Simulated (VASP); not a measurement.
# Cu3AgIr2Pd4Pt2 (P1) in VASP: single point with PBE

Aim: the single point of Cu3AgIr2Pd4Pt2 with PBE.

Program: VASP 6.6.1. These are calculated values, not measurements. Logs are shortened: lines on timing, memory, paths and dates and some standing lists are left out, and cuts for length are marked.

## (1) The cell of the first run

The typed cell holds 12 atoms: a = 5.458 Å, b = 5.512 Å, c = 6.727 Å, α = 90.86°, β = 89.86°, γ = 120.07°.

## (2) Single point, PBE

Contents of INCAR:

```
PREC = Accurate
ENCUT = 600
EDIFF = 1E-6
ISMEAR = 0
SIGMA = 0.1
LREAL = F
LASPH = T
NELM = 120
ALGO = Normal
ISIF = 2
LWAVE = F
LCHARG = T
GGA = PE
LVHAR = T
NBANDS = 73
GGA_COMPAT = F
KPAR = 4
```

Contents of KPOINTS:

```
Automatic mesh
0
Gamma
  7 7 5
```

Contents of POSCAR:

```
Cu3AgIr2Pd4Pt2
1.0
   -3.8557070000     -3.8634510000     -0.0191440000
    0.0141510000      3.8684440000      3.9261610000
   -3.8671150000      3.8557160000     -3.9275840000
Cu Pd Ag Ir Pt
3 4 1 2 2
Direct
    0.8292857664      0.1648649807      0.6677718899
    0.6656789869      0.3304502602      0.3354238145
    0.4991498114      0.4949631654      0.9985589274
    0.5049238995      0.9973170408      0.9968726861
    0.3282482525      0.1664025684      0.6688376541
    0.0019391490      0.4934293577      0.9979845265
    0.1625406557      0.8285099785      0.3339629796
    0.6639683157      0.8304964839      0.3328629610
    0.0060750871      0.9966700377      0.0025251650
    0.3229737008      0.6613007961      0.6628852050
    0.1653350794      0.3291473727      0.3309363452
    0.8249948416      0.6653550419      0.6741770562
```

Potentials or basis: VASP PAW PBE potentials, release 64 (Cu, Pd, Ag, Ir, Pt).

The run is started by

```sh
cat potpaw_PBE.64/Cu/POTCAR potpaw_PBE.64/Pd/POTCAR potpaw_PBE.64/Ag/POTCAR potpaw_PBE.64/Ir/POTCAR potpaw_PBE.64/Pt/POTCAR > POTCAR
mpirun -np 4 vasp_std > vasp.out
```

OUTCAR:

```text
PREC = Accurate
   ENCUT = 600
   EDIFF = 1E-6
   ISMEAR = 0
   LREAL = F
   LASPH = T
   NELM = 120
   ISIF = 2
   GGA = PE

 ion  position               nearest neighbor table
   1  0.829  0.165  0.668-   6 2.70   4 2.70  10 2.71   5 2.72   5 2.74   8 2.74   2 2.74  12 2.74
                            10 2.77  12 2.77  11 2.77   9 2.80
   2  0.666  0.330  0.335-   7 2.73  11 2.73  11 2.73   1 2.74   8 2.75   7 2.75   4 2.76   5 2.76
                             8 2.76  12 2.76   3 2.77   6 2.78
   3  0.499  0.495  0.999-  12 2.68   5 2.70   6 2.71   9 2.72   8 2.74  11 2.74   6 2.75   4 2.75
                             4 2.76   9 2.76   2 2.77  10 2.80
   4  0.505  0.997  0.997-   1 2.70   6 2.72   9 2.72   9 2.74  10 2.74   8 2.75   3 2.75   2 2.76
                             6 2.76   3 2.76   5 2.76   7 2.79
   5  0.328  0.166  0.669-   3 2.70   1 2.72   9 2.72  12 2.73   1 2.74  10 2.74   7 2.75  12 2.75
                             2 2.76  11 2.76   4 2.76  10 2.77
   6  0.002  0.493  0.998-   1 2.70   3 2.71   4 2.72  10 2.73  11 2.74   7 2.75   3 2.75   9 2.75
                            12 2.75   4 2.76   9 2.76   2 2.78
   7  0.163  0.829  0.334-  10 2.72   9 2.72   2 2.73   8 2.73   8 2.73   6 2.75   5 2.75  11 2.75
                             2 2.75  11 2.76   4 2.79  12 2.80
   8  0.664  0.830  0.333-   7 2.73   7 2.73   3 2.74   1 2.74  11 2.74  11 2.74  10 2.75   2 2.75
                             4 2.75   9 2.76   2 2.76  12 2.78
   9  0.006  0.997  0.003-  12 2.70  11 2.70   3 2.72   5 2.72   4 2.72   7 2.72   4 2.74   6 2.75
                             8 2.76   6 2.76   3 2.76   1 2.80
  10  0.323  0.661  0.663-   1 2.71  11 2.72   7 2.72   6 2.73  12 2.73  12 2.73   4 2.74   5 2.74
                             8 2.75   1 2.77   5 2.77   3 2.80
  11  0.165  0.329  0.331-   9 2.70  10 2.72   2 2.73   2 2.73   8 2.74   8 2.74   6 2.74   3 2.74
                             7 2.75   7 2.76   5 2.76   1 2.77
  12  0.825  0.665  0.674-   3 2.68   9 2.70   5 2.73  10 2.73  10 2.73   1 2.74   6 2.75   5 2.75
                             2 2.76   1 2.77   8 2.78   7 2.80

  LATTYP: Found a triclinic cell.
 ALAT       =     5.5117873172
 B/A-ratio  =     2.1023352695
 C/A-ratio  =     0.9940997343
 COS(alpha) =     0.0018357649
 COS(beta)  =     0.5067633132
 COS(gamma) =     0.7029384096

  Lattice vectors:

 A1 = (   0.0141510000,   3.8684440000,   3.9261610000)
 A2 = (   0.0027430000,  11.5876110000,   0.0177210000)
 A3 = (  -3.8415560000,   0.0049930000,   3.9070170000)

Analysis of symmetry for initial positions (statically):
=====================================================================
 Subroutine PRICEL returns:
 Original cell was already a primitive cell.

 Routine SETGRP: Setting up the symmetry group for a
 triclinic supercell.
[... 155 lines left out ...]
   EFERMI_NEDOS =   21; number of points for ismear=-14 and -15
   IALGO  =     38    algorithm
   IMIX   =      4    mixing-type and parameters
     AMIX     =   0.40;   BMIX     =  1.00
     AMIX_MAG =   1.60;   BMIX_MAG =  1.00
  volume/ion in A,a.u.               =      14.59        98.47
  Fermi-wavevector in a.u.,A,eV,Ry     =   1.451311  2.742580 28.657991  2.106303
  Thomas-Fermi vector in A             =   2.568823
   LORBIT       =      0    0 simple, 1 ext, 2 COOP (PROOUT), +10 PAW based schemes
   GGA     = PE    functional components
   LHFCALC =     F    Hartree Fock is set to
   AEXX    =    0.0000 exact exchange contribution
   IVDW    =     0    specifies the selected vdW correction
   LEPSILON=     F    determine dielectric tensor
   LRPA    =     F    only Hartree local field effects (RPA)
 non-spin polarized calculation
 Gauss-broadening in eV      SIGMA  =   0.10
  energy-cutoff  :      600.00
  volume of cell :      175.11
 maximum number of plane-waves:      5868
 NGX is ok and might be reduce to    48

 number of electron     122.0000013 magnetization

 Free energy of the ion-electron system (eV)
  ---------------------------------------------------
  ext. energy  EPLUGINS =         0.00000000
  ---------------------------------------------------
  free energy    TOTEN  =       -63.98407347 eV

  energy without entropy =      -63.92532571  energy(sigma->0) =      -63.95469959

 E-fermi :   8.9394     XC(G=0): -13.0046

 val. band max:        8.9384567825   @ k =  -0.1429   0.4286   0.4000
 cond. band min:       8.9402128793   @ k =  -0.0000   0.0000   0.4000
 fundamental gap:      0.0017560968
 Fermi energy:         8.9394379367

 k-point     1 :       0.0000    0.0000    0.0000
  band No.  band energies     occupation
      1       0.3379      2.00000
      2       2.5290      2.00000
      3       2.7093      2.00000
      4       2.9022      2.00000
      5       2.9915      2.00000
      6       3.1521      2.00000
[... 1813 lines left out ...]
     72      14.3953      0.00000
     73      15.3513      0.00000

 [... further k-points ...]

------------------------ aborting loop because EDIFF is reached ----------------------------------------

  FORCE on cell =-STRESS in cart. coord.  units (eV):
  Direction    XX          YY          ZZ          XY          YZ          ZX
  --------------------------------------------------------------------------------------
  -------------------------------------------------------------------------------------
  Total        0.9210192      0.1685165      0.8440961     -0.0283076     -0.5846658     -0.3385418
  in kB        8.4270623      1.5418776      7.7232377     -0.2590063     -5.3495245     -3.0975605
  external PRESSURE =       5.8973925 kB  Pullay stress =       0.0000000 kB

 VOLUME and BASIS-vectors are now :
 -----------------------------------------------------------------------------
  energy-cutoff  :      600.00
  volume of cell :      175.11
      direct lattice vectors                 reciprocal lattice vectors
    -3.855707000 -3.863451000 -0.019144000    -0.173218835 -0.086389189  0.085743545
     0.014151000  3.868444000  3.926161000    -0.087077371  0.086059358  0.170221350
    -3.867115000  3.855716000 -3.927584000    -0.086201511  0.086449260 -0.084867707

 POSITION                                       TOTAL-FORCE (eV/Angst)
 -----------------------------------------------------------------------------------
     -5.77750      0.00860     -1.99132         0.027355      0.017233      0.035153
     -3.85911     -0.00019     -0.03275         0.008165      0.006485      0.009900
     -5.77911      3.83646     -1.98817        -0.030419     -0.022448     -0.025164
     -5.78775      5.75097     -0.00934        -0.016731     -0.019467      0.081923
     -3.84975      1.95440     -1.97988        -0.024017     -0.010352      0.101141
     -3.85982      5.74926     -1.98242         0.018809     -0.011260     -0.089123
     -1.90646      3.86474      1.93808        -0.008962      0.000479     -0.003969
     -3.83553      1.93095      1.94060         0.010951     -0.005781      0.005645
     -0.01908      3.84183      3.90305        -0.086061      0.087482     -0.024564
     -3.79939      3.86631     -0.01335         0.112889     -0.093370      0.006060
     -1.91259      1.91052     -0.01066         0.025746     -0.009603      0.036760
     -5.77864      1.98600     -0.05139        -0.037725      0.060601     -0.133761
 -----------------------------------------------------------------------------------
    total drift:                                0.000057     -0.000242      0.000353

  FREE ENERGIE OF THE ION-ELECTRON SYSTEM (eV)
  ---------------------------------------------------
  free  energy   TOTEN  =       -63.9840734692 eV

  energy  without entropy=      -63.9253257088  energy(sigma->0) =      -63.95469959
```

It took 26 min on 4 MPI ranks of Oxide Virtual Turin-like, shared host; peak memory 1.6 GiB.

Results:

```yaml
Free_energy: -63.9841 eV
Pressure: 0.6 GPa
Largest_force: 0.152 eV/Å
Band_gap_on_the_k_mesh: zero (bands 61 and 62 overlap by 0.71 eV)
```

Forces on the atoms (eV/Å):
```
Cu   0.027  0.017  0.035
Cu   0.008  0.006  0.010
Cu  -0.030 -0.022 -0.025
Pd  -0.017 -0.019  0.082
Pd  -0.024 -0.010  0.101
Pd   0.019 -0.011 -0.089
Pd  -0.009  0.000 -0.004
Ag   0.011 -0.006  0.006
Ir  -0.086  0.087 -0.025
Ir   0.113 -0.093  0.006
Pt   0.026 -0.010  0.037
Pt  -0.038  0.061 -0.134
```

Stress tensor (GPa, compression positive):
```
 0.84 -0.03 -0.31
-0.03  0.15 -0.53
-0.31 -0.53  0.77
```

Levels at points of the mesh, in eV from the Fermi level:
```tsv
k point	band 57	band 58	band 59	band 60	band 61	band 62	band 63	band 64	band 65	band 66
(0.00, 0.00, 0.00)	-0.03	-0.02	0.16	0.20	0.48	0.57	0.97	1.77	2.11	2.23
```

Caveat: spin-orbit coupling is left out, which moves the levels of the heavy elements.
